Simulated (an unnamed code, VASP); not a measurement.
This is a calculation of MgVCl2O for VASP 6.6.1.

The input INCAR:

```
SYSTEM = MgVCl2O
  PREC = Accurate
  ENCUT = 520
  EDIFF = 1E-7
  ISMEAR = -1
  SIGMA = 0.05
  LREAL = .False.
  LASPH = .True.
  NELM = 150
  ALGO = Normal
  ISIF = 2
  LWAVE = .False.
  LCHARG = .True.
  ISPIN = 2
  MAGMOM = 2 0 0 0 0
  LORBIT = 11
  LMAXMIX = 4
  GGA = PE
  LELF = .True.
  LVHAR = .True.
  NBANDS = 30
```

The input KPOINTS:

```
Automatic mesh
0
Gamma
  6 6 6
  0 0 0
```

POSCAR

```
MgVCl2O
1.0
    6.6203369699     -1.9615760065      0.0000000000
    6.6203369699      1.9615760065      0.0000000000
   -1.3957237544      0.0000000000      4.0863273679
V Cl Mg O
1 2 1 1
Direct
    0.0014305000      0.0014305000      0.9784580000
    0.6302280000      0.6302280000      0.1115470000
    0.3677760000      0.3677760000      0.8464830000
    0.4909220000      0.4909220000      0.4664290000
    0.9960985000      0.9960985000      0.4735920000
```

Potentials or basis: VASP PAW PBE potentials, release 64 (V_sv, Cl, Mg, O).

Launch:

```bash
$ cat potpaw_PBE.64/V_sv/POTCAR potpaw_PBE.64/Cl/POTCAR potpaw_PBE.64/Mg/POTCAR potpaw_PBE.64/O/POTCAR > POTCAR
$ mpirun -np 1 vasp_std > vasp.out
```

Problem. Set up the same calculation for the unnamed code. Potentials there: unnamed-code PAW.

Solution. As run (the cutoff follows the program's own potentials):

The input input.yaml:

```yaml
crystal:
  lattice:
    - [6.6203369699, -1.9615760065, 0.0]
    - [6.6203369699, 1.9615760065, 0.0]
    - [-1.3957237544, 0.0, 4.0863273679]
  atoms:
    - { symbol: V, position: [0.0014305, 0.0014305, 0.978458], spin: 2.0 }
    - { symbol: Cl, position: [0.630228, 0.630228, 0.111547] }
    - { symbol: Cl, position: [0.367776, 0.367776, 0.846483] }
    - { symbol: Mg, position: [0.490922, 0.490922, 0.466429] }
    - { symbol: O, position: [0.9960985, 0.9960985, 0.473592] }
hamiltonian:
  xc: pbe
  pseudopotentials: { kind: paw }
magnetization:
  spin_polarized: true
kpoints:
  mp_grid: { grid: [6, 6, 6] }
scf:
  occupations: { method: fermi_dirac, width: 0.05 }
output:
  forces: true
  stress: true
  eigenvalues: true
```

Potentials or basis: unnamed-code PAW.

Command:

```sh
$ dft run input.yaml --threads 2 --pin off --max-ram 5632MiB --backend cpu --events-out ev --progress --plain --runs-dir out
```

Both were run:

|  | VASP | unnamed code | unnamed code less VASP |
| --- | --- | --- | --- |
| gap on the k mesh at the Fermi level (eV) | 0.48 | 0.48 | +0.008 |
| least direct gap on the mesh (eV) | 0.63 | 0.64 | +0.009 |
| pressure (GPa) | -1.9 | -1.8 | +0.09 |
| traceless stress, the component that is largest in VASP (GPa) | 0.62 | 0.61 | -0.007 |
| rms of the force components (eV/Å) | 0.103 | 0.102 | -0.0009 |
| net moment per atom (μB) | 0.60 | 0.60 | 0.000 |
| size of the moment on the site where the two differ most (μB) | 2.58 | 2.18 | -0.394 |

Site moments also hang on the region over which each program counts them. Atom by atom the forces differ by 0.001 eV/Å (rms over components). VASP's potentials hold 35 valence electrons a cell and the unnamed code's 43, so a difference there can come from the potentials and not from the codes.

Time and hardware:

- unnamed code: 31 s of wall time on 2 threads of an Arm Neoverse V1, started by `dft run input.yaml --threads 2 --pin off --max-ram 5632MiB --backend cpu --events-out ev --progress --plain --runs-dir out`.

Each time is that of a single run on a host shared with other jobs, which can slow it. A time includes anything else that the run computed. The unnamed code was a development build.
